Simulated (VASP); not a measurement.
# NaCl (I4/mmm) in VASP: notebook

NaCl is run at these levels: LDA; tasks: single point.

Program: VASP 6.6.1. These are calculated values, not measurements. Logs are shortened: lines on timing, memory, paths and dates and some standing lists are left out, and cuts for length are marked.

**1. The cell of the first run**

Symmetry: I4/mmm, No. 139, tetragonal system. Conventional cell: a = 3.853 Å, b = 3.853 Å, c = 5.482 Å, α = 90.00°, β = 90.00°, γ = 90.00°. Na (site symmetry 4/mmm) has 6 Cl at 2.72 to 2.74 Å within 3.6 Å. Within 3.6 Å of Cl (site symmetry 4/mmm) lie 6 Na at 2.72 to 2.74 Å.

**2. Single point, LDA**

The input, INCAR:

```
SYSTEM = NaCl
PREC     = Accurate       ! precision mode
ENCUT    = 500            ! plane-wave cutoff, eV
EDIFF    = 1E-6           ! SCF threshold, eV
ISMEAR   = 0              ! smearing method
SIGMA    = 0.1            ! smearing width, eV
LREAL    = .False.        ! projectors in reciprocal space
LASPH    = .True.         ! aspherical terms in the spheres
NELM     = 120            ! most SCF steps
ALGO     = Normal         ! electronic algorithm
ISIF     = 2              ! what is computed and relaxed
LWAVE    = .False.        ! write WAVECAR
LCHARG   = .False.        ! write CHGCAR
GGA      = CA             ! functional
NBANDS   = 22             ! bands
GGA_COMPAT= .False.
```

The input, KPOINTS:

```
regular mesh
0
Gamma
  6 6 4
  0 0 0
```

The input, POSCAR:

```
NaCl
1.0
   -3.8530930768      0.0000000000      0.0000000000
    0.0000000000     -3.8530930768      0.0000000000
    0.0000000000      0.0000000000      5.4824182805
Na Cl
2 2
Direct
    0.0000000000      0.0000000000      0.0000000000
    0.5000000000      0.5000000000      0.5000000000
    0.5000000000      0.5000000000      0.0000000000
    0.0000000000      0.0000000000      0.5000000000
```

Potentials or basis: VASP PAW LDA potentials, release 64 (Na_pv, Cl).

Launch:

```bash
> cat potpaw_LDA.64/Na_pv/POTCAR potpaw_LDA.64/Cl/POTCAR > POTCAR
> mpirun -np 1 vasp_std > vasp.out
```

OUTCAR:

```text
SYSTEM = NaCl
   PREC = Accurate
   ENCUT = 500
   EDIFF = 1E-6
   ISMEAR = 0
   LREAL = .False.
   LASPH = .True.
   NELM = 120
   ISIF = 2
   GGA = CA

 ion  position               nearest neighbor table
   1  0.000  0.000  0.000-   3 2.72   3 2.72   3 2.72   3 2.72
   2  0.500  0.500  0.500-   4 2.72   4 2.72   4 2.72   4 2.72
   3  0.500  0.500  0.000-   1 2.72   1 2.72   1 2.72   1 2.72
   4  0.000  0.000  0.500-   2 2.72   2 2.72   2 2.72   2 2.72

  LATTYP: Found a simple tetragonal cell.
 ALAT       =     3.8530930768
 C/A-ratio  =     1.4228616260

  Lattice vectors:

 A1 = (  -3.8530930768,   0.0000000000,   0.0000000000)
 A2 = (   0.0000000000,  -3.8530930768,   0.0000000000)
 A3 = (   0.0000000000,   0.0000000000,   5.4824182805)

Analysis of symmetry for initial positions (statically):
=====================================================================
 Subroutine PRICEL returns following result:

  LATTYP: Found a body centered tetragonal cell.
 ALAT       =     3.8530930768
 C/A-ratio  =     1.4228616260

  Lattice vectors:

 A1 = (  -1.9265465384,   1.9265465384,  -2.7412091403)
 A2 = (   1.9265465384,  -1.9265465384,  -2.7412091402)
 A3 = (  -1.9265465384,  -1.9265465384,   2.7412091402)

   2 primitive cells build up your supercell.

 Routine SETGRP: Setting up the symmetry group for a
 simple tetragonal supercell.

 Subroutine GETGRP returns: Found 16 space group operations
 (whereof 16 operations were pure point group operations)
 out of a pool of 16 trial point group operations.

The static configuration has the point symmetry D_4h.

Analysis of symmetry for dynamics (positions and initial velocities):
=====================================================================
 Subroutine PRICEL returns following result:

  LATTYP: Found a body centered tetragonal cell.
 ALAT       =     3.8530930768
 C/A-ratio  =     1.4228616260

  Lattice vectors:

 A1 = (  -1.9265465384,   1.9265465384,  -2.7412091403)
 A2 = (   1.9265465384,  -1.9265465384,  -2.7412091402)
 A3 = (  -1.9265465384,  -1.9265465384,   2.7412091402)

   2 primitive cells build up your supercell.

 Routine SETGRP: Setting up the symmetry group for a
 simple tetragonal supercell.

[... 98 lines left out ...]
   ISPIN  =      1    spin polarized calculation?
   LNONCOLLINEAR =      F non collinear calculations
   LSORBIT =      F    spin-orbit coupling
   LASPH  =      T    aspherical Exc in radial PAW
   ENCUT  =  500.0 eV  36.75 Ry    6.06 a.u.   7.03  7.03 10.00*2*pi/ulx,y,z
   NELM   =    120;   NELMIN=  2; NELMDL= -5     # of ELM steps
   EDIFF  = 0.1E-05   stopping-criterion for ELM
   LREAL  =      F    real-space projection
   EDIFFG = 0.1E-04   stopping-criterion for IOM
   NSW    =      0    number of steps for IOM
   IBRION =     -1    ionic relax: 0-MD 1-quasi-New 2-CG
   NFREE  =      0    steps in history (QN), initial steepest desc. (CG)
   ISIF   =      2    stress and relaxation
   ISYM   =      2    0-nonsym 1-usesym 2-fastsym
   POTIM  = 0.5000    time-step for ionic-motion
   TEBEG  =    0.0;   TEEND  =   0.0 temperature during run
   PSTRESS=    0.0 pullay stress
   NELECT =      28.0000    total number of electrons
   NUPDOWN=      -1.0000    fix difference up-down
   EMIN   =  10.00;   EMAX   =-10.00  energy-range for DOS
   EFERMI =   0.00;   METHOD = LEGACY
   ISMEAR =     0;   SIGMA  =   0.10  broadening in eV -4-tet -1-fermi 0-gaus
   EFERMI_NEDOS =   21; number of points for ismear=-14 and -15
   IALGO  =     38    algorithm
   IMIX   =      4    mixing-type and parameters
     AMIX     =   0.40;   BMIX     =  1.00
     AMIX_MAG =   1.60;   BMIX_MAG =  1.00
  volume/ion in A,a.u.               =      20.35       137.32
  Fermi-wavevector in a.u.,A,eV,Ry     =   1.147089  2.167684 17.902725  1.315813
  Thomas-Fermi vector in A             =   2.283770
   LORBIT       =      0    0 simple, 1 ext, 2 COOP (PROOUT), +10 PAW based schemes
   GGA     = CA    functional components
   LHFCALC =     F    Hartree Fock is set to
   AEXX    =    0.0000 exact exchange contribution
   IVDW    =     0    specifies the selected vdW correction
   LEPSILON=     F    determine dielectric tensor
   LRPA    =     F    only Hartree local field effects (RPA)
 non-spin polarized calculation
 Gauss-broadening in eV      SIGMA  =   0.10
  energy-cutoff  :      500.00
  volume of cell :       81.39
 maximum number of plane-waves:      2096
   NGX = 15   NGY = 15   NGZ = 19

 number of electron      28.0000045 magnetization

 Free energy of the ion-electron system (eV)
  ---------------------------------------------------
  ext. energy  EPLUGINS =         0.00000000
  ---------------------------------------------------
  free energy    TOTEN  =       -14.77765073 eV

  energy without entropy =      -14.77765073  energy(sigma->0) =      -14.77765073

 E-fermi :   0.0925     XC(G=0):  -9.1481

 val. band max:       -0.3396405428   @ k =   0.0000   0.0000   0.0000
 cond. band min:       4.7482656237   @ k =   0.0000   0.0000   0.0000
 fundamental gap:      5.0879061665
 Fermi energy:         0.0924564111

 k-point     1 :       0.0000    0.0000    0.0000
  band No.  band energies     occupation
      1     -20.9996      2.00000
      2     -20.9798      2.00000
      3     -20.9798      2.00000
      4     -20.9671      2.00000
      5     -20.9670      2.00000
      6     -20.9670      2.00000
[... 589 lines left out ...]
     21      10.7281      0.00000
     22      10.7281      0.00000

 [... further k-points ...]

------------------------ aborting loop because EDIFF is reached ----------------------------------------

  FORCE on cell =-STRESS in cart. coord.  units (eV):
  Direction    XX          YY          ZZ          XY          YZ          ZX
  --------------------------------------------------------------------------------------
  -------------------------------------------------------------------------------------
  Total        0.0831545      0.0831545     -0.0956287      0.0000000      0.0000000     -0.0000000
  in kB        1.6368353      1.6368353     -1.8823814      0.0000000      0.0000000     -0.0000000
  external PRESSURE =       0.4637631 kB  Pullay stress =       0.0000000 kB

 VOLUME and BASIS-vectors are now :
 -----------------------------------------------------------------------------
  energy-cutoff  :      500.00
  volume of cell :       81.39
      direct lattice vectors                 reciprocal lattice vectors
    -3.853093077  0.000000000  0.000000000    -0.259531753  0.000000000  0.000000000
     0.000000000 -3.853093077  0.000000000     0.000000000 -0.259531753  0.000000000
     0.000000000  0.000000000  5.482418281     0.000000000  0.000000000  0.182401260

 POSITION                                       TOTAL-FORCE (eV/Angst)
 -----------------------------------------------------------------------------------
      0.00000      0.00000      0.00000         0.000000      0.000000     -0.000000
     -1.92655     -1.92655      2.74121        -0.000000     -0.000000      0.000000
     -1.92655     -1.92655      0.00000         0.000000      0.000000     -0.000000
      0.00000      0.00000      2.74121         0.000000      0.000000     -0.000000
 -----------------------------------------------------------------------------------
    total drift:                               -0.000000     -0.000000      0.000000

  FREE ENERGIE OF THE ION-ELECTRON SYSTEM (eV)
  ---------------------------------------------------
  free  energy   TOTEN  =       -14.7776507284 eV

  energy  without entropy=      -14.7776507284  energy(sigma->0) =      -14.77765073
```

Wall time 33 s (1 thread of Intel Xeon 8481C, shared host); peak memory 0.17 GiB.

What came out:

- Free energy: -14.7777 eV
- Pressure: 0.0 GPa
- Band gap on the k mesh: 5.09 eV

Stress tensor (GPa, compression positive):
```
 0.16  0.00  0.00
 0.00  0.16  0.00
 0.00  0.00 -0.19
```

**3. Single point, LDA**

The input, INCAR:

```
SYSTEM = NaCl
  ALGO = Normal
  EDIFF = 1E-6
  ENCUT = 500
  GGA = CA
  GGA_COMPAT = .FALSE.
  ISIF = 2
  ISMEAR = 0
  LASPH = .TRUE.
  LCHARG = .FALSE.
  LREAL = .FALSE.
  LWAVE = .FALSE.
  NBANDS = 22
  NELM = 120
  PREC = Accurate
  SIGMA = 0.02
```

The input, KPOINTS:

```
k-points
0
G
  6 6 4
  0 0 0
```

POSCAR is that of step 2.

Potentials or basis: VASP PAW LDA potentials, release 64 (Na_pv, Cl).

Launch:

```bash
> cat potpaw_LDA.64/Na_pv/POTCAR potpaw_LDA.64/Cl/POTCAR > POTCAR
> mpirun -np 1 vasp_std > vasp.out
```

OUTCAR:

```text
SYSTEM = NaCl
   EDIFF = 1E-6
   ENCUT = 500
   GGA = CA
   ISIF = 2
   ISMEAR = 0
   LASPH = .TRUE.
   LREAL = .FALSE.
   NELM = 120
   PREC = Accurate

 ion  position               nearest neighbor table
   1  0.000  0.000  0.000-   3 2.72   3 2.72   3 2.72   3 2.72
   2  0.500  0.500  0.500-   4 2.72   4 2.72   4 2.72   4 2.72
   3  0.500  0.500  0.000-   1 2.72   1 2.72   1 2.72   1 2.72
   4  0.000  0.000  0.500-   2 2.72   2 2.72   2 2.72   2 2.72

  LATTYP: Found a simple tetragonal cell.
 ALAT       =     3.8530930768
 C/A-ratio  =     1.4228616260

  Lattice vectors:

 A1 = (  -3.8530930768,   0.0000000000,   0.0000000000)
 A2 = (   0.0000000000,  -3.8530930768,   0.0000000000)
 A3 = (   0.0000000000,   0.0000000000,   5.4824182805)

Analysis of symmetry for initial positions (statically):
=====================================================================
 Subroutine PRICEL returns following result:

  LATTYP: Found a body centered tetragonal cell.
 ALAT       =     3.8530930768
 C/A-ratio  =     1.4228616260

  Lattice vectors:

 A1 = (  -1.9265465384,   1.9265465384,  -2.7412091403)
 A2 = (   1.9265465384,  -1.9265465384,  -2.7412091402)
 A3 = (  -1.9265465384,  -1.9265465384,   2.7412091402)

   2 primitive cells build up your supercell.

 Routine SETGRP: Setting up the symmetry group for a
 simple tetragonal supercell.

 Subroutine GETGRP returns: Found 16 space group operations
 (whereof 16 operations were pure point group operations)
 out of a pool of 16 trial point group operations.

The static configuration has the point symmetry D_4h.

Analysis of symmetry for dynamics (positions and initial velocities):
=====================================================================
 Subroutine PRICEL returns following result:
[... 134 lines left out ...]
   EFERMI =   0.00;   METHOD = LEGACY
   ISMEAR =     0;   SIGMA  =   0.02  broadening in eV -4-tet -1-fermi 0-gaus
   EFERMI_NEDOS =   21; number of points for ismear=-14 and -15
   IALGO  =     38    algorithm
   IMIX   =      4    mixing-type and parameters
     AMIX     =   0.40;   BMIX     =  1.00
     AMIX_MAG =   1.60;   BMIX_MAG =  1.00
  volume/ion in A,a.u.               =      20.35       137.32
  Fermi-wavevector in a.u.,A,eV,Ry     =   1.147089  2.167684 17.902725  1.315813
  Thomas-Fermi vector in A             =   2.283770
   LORBIT       =      0    0 simple, 1 ext, 2 COOP (PROOUT), +10 PAW based schemes
   GGA     = CA    functional components
   LHFCALC =     F    Hartree Fock is set to
   AEXX    =    0.0000 exact exchange contribution
   IVDW    =     0    specifies the selected vdW correction
   LEPSILON=     F    determine dielectric tensor
   LRPA    =     F    only Hartree local field effects (RPA)
 non-spin polarized calculation
 Gauss-broadening in eV      SIGMA  =   0.02
  energy-cutoff  :      500.00
  volume of cell :       81.39
 maximum number of plane-waves:      2096
   NGX = 15   NGY = 15   NGZ = 19

 number of electron      28.0000045 magnetization

 Free energy of the ion-electron system (eV)
  ---------------------------------------------------
  ext. energy  EPLUGINS =         0.00000000
  ---------------------------------------------------
  free energy    TOTEN  =       -14.77765073 eV

  energy without entropy =      -14.77765073  energy(sigma->0) =      -14.77765073

 E-fermi :  -0.1625     XC(G=0):  -9.1481

 val. band max:       -0.3396405428   @ k =   0.0000   0.0000   0.0000
 cond. band min:       4.7482656237   @ k =   0.0000   0.0000   0.0000
 fundamental gap:      5.0879061665
 Fermi energy:        -0.1624763566

 k-point     1 :       0.0000    0.0000    0.0000
  band No.  band energies     occupation
      1     -20.9996      2.00000
      2     -20.9798      2.00000
      3     -20.9798      2.00000
      4     -20.9671      2.00000
      5     -20.9670      2.00000
      6     -20.9670      2.00000
[... 589 lines left out ...]
     21      10.7281      0.00000
     22      10.7281      0.00000

 [... further k-points ...]

------------------------ aborting loop because EDIFF is reached ----------------------------------------

  FORCE on cell =-STRESS in cart. coord.  units (eV):
  Direction    XX          YY          ZZ          XY          YZ          ZX
  --------------------------------------------------------------------------------------
  -------------------------------------------------------------------------------------
  Total        0.0831545      0.0831545     -0.0956287      0.0000000      0.0000000      0.0000000
  in kB        1.6368351      1.6368351     -1.8823817      0.0000000      0.0000000      0.0000000
  external PRESSURE =       0.4637628 kB  Pullay stress =       0.0000000 kB

 VOLUME and BASIS-vectors are now :
 -----------------------------------------------------------------------------
  energy-cutoff  :      500.00
  volume of cell :       81.39
      direct lattice vectors                 reciprocal lattice vectors
    -3.853093077  0.000000000  0.000000000    -0.259531753  0.000000000  0.000000000
     0.000000000 -3.853093077  0.000000000     0.000000000 -0.259531753  0.000000000
     0.000000000  0.000000000  5.482418281     0.000000000  0.000000000  0.182401260

 POSITION                                       TOTAL-FORCE (eV/Angst)
 -----------------------------------------------------------------------------------
      0.00000      0.00000      0.00000         0.000000      0.000000     -0.000000
     -1.92655     -1.92655      2.74121        -0.000000      0.000000      0.000000
     -1.92655     -1.92655      0.00000        -0.000000     -0.000000     -0.000000
      0.00000      0.00000      2.74121         0.000000      0.000000     -0.000000
 -----------------------------------------------------------------------------------
    total drift:                               -0.000000     -0.000000      0.000000

  FREE ENERGIE OF THE ION-ELECTRON SYSTEM (eV)
  ---------------------------------------------------
  free  energy   TOTEN  =       -14.7776507284 eV

  energy  without entropy=      -14.7776507284  energy(sigma->0) =      -14.77765073
```

OSZICAR:

```text
N       E                     dE             d eps       ncg     rms          rms(c)
DAV:   1     0.258962616462E+03    0.25896E+03   -0.13696E+04  1344   0.130E+03
DAV:   2     0.104835333369E+02   -0.24848E+03   -0.23604E+03  1426   0.353E+02
DAV:   3    -0.144483910333E+02   -0.24932E+02   -0.24707E+02  1638   0.111E+02
DAV:   4    -0.151330051207E+02   -0.68461E+00   -0.68375E+00  1472   0.194E+01
DAV:   5    -0.151500356829E+02   -0.17031E-01   -0.17029E-01  1768   0.309E+00    0.296E+00
DAV:   6    -0.148199825885E+02    0.33005E+00   -0.56495E-01  1644   0.423E+00    0.218E+00
DAV:   7    -0.147810787995E+02    0.38904E-01   -0.11276E-01  1790   0.179E+00    0.141E+00
DAV:   8    -0.147778861676E+02    0.31926E-02   -0.92814E-03  1542   0.827E-01    0.391E-01
DAV:   9    -0.147776292122E+02    0.25696E-03   -0.72060E-04  1532   0.194E-01    0.896E-02
DAV:  10    -0.147776535559E+02   -0.24344E-04   -0.13562E-04  1762   0.108E-01    0.106E-02
DAV:  11    -0.147776509399E+02    0.26160E-05   -0.13241E-05  1738   0.364E-02    0.298E-03
DAV:  12    -0.147776507284E+02    0.21150E-06   -0.12638E-06   976   0.125E-02
   1 F= -.14777651E+02 E0= -.14777651E+02  d E =-.691104E-38
```

Run time: 28 s. Hardware: 1 thread of Intel Xeon (Emerald Rapids), shared host; peak memory 0.17 GiB.

What came out:

| Quantity | Value |
| --- | --- |
| Free energy | -14.7777 eV |
| Pressure | 0.0 GPa |
| Band gap on the k mesh | 5.09 eV |
